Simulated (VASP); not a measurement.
Here is a VASP 6.6.1 calculation.

File POSCAR:

```
K2Ta3O8
1.0
    3.9901837646      0.0000000000      0.0000000000
    0.0000000000      3.9901837646      0.0000000000
    0.0000000000      0.0000000000     22.9803675292
Ta O K
3 8 2
Direct
    0.0000000000      0.0000000000      0.3296920046
    0.0000000000      0.0000000000      0.5000000009
    0.0000000000      0.0000000000      0.6703079955
    0.5000000000      0.0000000000      0.3208352204
    0.0000000000      0.5000000000      0.3208352204
    0.0000000000      0.0000000000      0.4103715228
    0.5000000000      0.0000000000      0.4999999998
    0.0000000000      0.5000000000      0.4999999998
    0.0000000000      0.0000000000      0.5896284785
    0.5000000000      0.0000000000      0.6791647816
    0.0000000000      0.5000000000      0.6791647816
    0.5000000000      0.5000000000      0.4123744956
    0.5000000000      0.5000000000      0.5876254985
```

Contents of INCAR.step1:

```
  PREC = Accurate
  ENCUT = 520
  ISMEAR = 0
  SIGMA = 0.05
  LREAL = F
  LASPH = T
  NELM = 100
  LDIPOL = T
  IDIPOL = 3
  DIPOL = 0.5 0.5 0.500
  NBANDS = 62
  GGA = PE
  ALGO = Normal
  EDIFF = 1E-4
  LWAVE = T
  LCHARG = F
```

File INCAR.step2:

```
  PREC = Accurate
  ENCUT = 520
  EDIFF = 1E-6
  ISMEAR = 0
  SIGMA = 0.05
  LREAL = F
  LASPH = T
  NELM = 100
  ALGO = Normal
  ISIF = 2
  LWAVE = F
  LCHARG = T
  LDIPOL = T
  IDIPOL = 3
  DIPOL = 0.5 0.5 0.500
  METAGGA = R2SCAN
  LMIXTAU = T
  LELF = T
  LVHAR = T
  LVACPOTAV = T
  NBANDS = 62
  ISTART = 1
```

File KPOINTS:

```
regular mesh
0
Gamma
  7 7 1
```

Potentials or basis: VASP PAW PBE potentials, release 64 (Ta_pv, O, K_sv).

The run is started by

```bash
$ cat potpaw_PBE.64/Ta_pv/POTCAR potpaw_PBE.64/O/POTCAR potpaw_PBE.64/K_sv/POTCAR > POTCAR
$ cp INCAR.step1 INCAR
$ mpirun -np 1 vasp_std > vasp.out
$ cp INCAR.step2 INCAR
$ mpirun -np 1 vasp_std > vasp.out
```

(1) What does it give for the largest force?

(2) Predict the band gap on the k mesh.

Answers

(1) 0.186 eV/Å.

(2) zero (an odd number of electrons rules out a gap without spin polarisation).

Caveat: the PAW data sets were made with another functional, which shifts forces and pressure a little; spin-orbit coupling is left out, which moves the levels of the heavy elements; an odd number of electrons without spin polarisation forces a metal; a magnetic or distorted state may lie lower.

Timing: the r2SCAN single point behind this (13 atoms in its input) needed 24 min of wall time on one MPI rank of Intel Xeon Platinum 8259CL (Skylake/Cascade Lake). The host was shared with other jobs, which can slow a run.
